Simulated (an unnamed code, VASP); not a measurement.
**One calculation of SiO2, two programs**

POSCAR

```
SiO2
1.0
    4.1854060871      0.0000000000      0.0000000000
    0.0000000000      4.1854060871      0.0000000000
    0.0000000000      0.0000000000      2.6687449852
Si O
2 4
Direct
    0.5000000000      0.5000000000      0.4531615045
    0.0000000000      0.0000000000     -0.0468384955
    0.6938852015      0.6938852015      0.0000000000
    0.1938852015      0.8061147985      0.5000000000
    0.3061147985      0.3061147985      0.0000000000
    0.8061147985      0.1938852015      0.5000000000
```

The input INCAR.step1:

```
SYSTEM = SiO2
ALGO     = Normal         ! electronic algorithm
EDIFF    = 1E-4           ! SCF threshold, eV
ENCUT    = 520            ! plane-wave cutoff, eV
GGA      = PE             ! functional
ISMEAR   = 0              ! smearing method
LASPH    = .True.         ! aspherical terms in the spheres
LCHARG   = .False.        ! write CHGCAR
LREAL    = .False.        ! projectors in reciprocal space
LWAVE    = .True.         ! write WAVECAR
NBANDS   = 25             ! bands
NELM     = 100            ! most SCF steps
PREC     = Accurate       ! precision mode
SIGMA    = 0.05           ! smearing width, eV
```

The input INCAR.step2:

```
SYSTEM = SiO2
ALGO     = Normal         ! electronic algorithm
EDIFF    = 1E-7           ! SCF threshold, eV
ENCUT    = 520            ! plane-wave cutoff, eV
ISIF     = 2              ! what is computed and relaxed
ISMEAR   = 0              ! smearing method
ISTART   = 1            
LASPH    = .True.         ! aspherical terms in the spheres
LCHARG   = .True.         ! write CHGCAR
LELF     = .True.         ! ELF
LMIXTAU  = .True.       
LREAL    = .False.        ! projectors in reciprocal space
LVHAR    = .True.       
LWAVE    = .False.        ! write WAVECAR
METAGGA  = R2SCAN         ! meta-GGA
NBANDS   = 25             ! bands
NELM     = 100            ! most SCF steps
PREC     = Accurate       ! precision mode
SIGMA    = 0.05           ! smearing width, eV
```

KPOINTS

```
k-points
0
Gamma
  6 6 8
  0 0 0
```

Input for the unnamed code:

```yaml
crystal:
  lattice:
    - [4.1854060871, 0.0, 0.0]
    - [0.0, 4.1854060871, 0.0]
    - [0.0, 0.0, 2.6687449852]
  atoms:
    - { symbol: Si, position: [0.5, 0.5, 0.4531615045] }
    - { symbol: Si, position: [0.0, 0.0, -0.0468384955] }
    - { symbol: O, position: [0.6938852015, 0.6938852015, 0.0] }
    - { symbol: O, position: [0.1938852015, 0.8061147985, 0.5] }
    - { symbol: O, position: [0.3061147985, 0.3061147985, 0.0] }
    - { symbol: O, position: [0.8061147985, 0.1938852015, 0.5] }
basis:
  ecutwfc: 500
kpoints:
  mp_grid: { grid: [6, 6, 8] }
hamiltonian:
  xc: r2scan
scf:
  occupations: { method: gaussian, width: 0.05 }
output:
  forces: true
  stress: true
  eigenvalues: true
```

Change from the starting cell: all Si atoms moved +0.125 Å, as atom 1 towards its neighbour atom 1 (Si) at 2.669 Å.

Alike in both runs: task single point; functional r2SCAN; k mesh 6 × 6 × 8; occupations gaussian, width 0.05 eV; no spin polarisation.

|  | VASP | unnamed code |
| --- | --- | --- |
| version | VASP 6.6.1 | unnamed code |
| potentials or method | VASP PAW PBE potentials, release 64 (Si, O) | scalar-relativistic, plane waves, PAW |
| plane-wave cutoff (eV) | 520 | 500 |
| valence electrons in the cell | 32 | 32 |

The unnamed code gave:

- gap on the k mesh at the Fermi level (eV): 6.40
- least direct gap on the mesh (eV): 6.40
- pressure (GPa): 4.3
- traceless stress, the component that is largest in VASP (GPa): 1.68
- rms of the force components (eV/Å): 1.252

Task: Estimate VASP's values.

Result: gap on the k mesh at the Fermi level (eV): 6.39; least direct gap on the mesh (eV): 6.39; pressure (GPa): 4.8; traceless stress, the component that is largest in VASP (GPa): 2.32; rms of the force components (eV/Å): 1.281.

VASP's potentials were made for PBE, not for r2SCAN. Atom by atom the forces differ by 0.032 eV/Å (rms over components). The functional is the same, so the differences come from potentials, cutoffs and numerics.

Time and hardware:

|  | unnamed code | VASP |
| --- | --- | --- |
| wall time | 5.3 s | not given |
| run on | 1 thread | 1 core |
| processor | Intel Xeon 6975P-C (Granite Rapids) | AMD EPYC 9R45 (Zen 5) |
| launch command | `dft run input.yaml --threads 1 --pin off --max-ram 2560MiB --backend cpu --events-out ev --progress --plain --runs-dir out` | `mpirun -np 1 vasp_std > vasp.out` |

Each time is that of a single run on a shared host, so it is rough. A time includes anything else that the run computed. The unnamed code was a development build. These times show the scale of the cost.
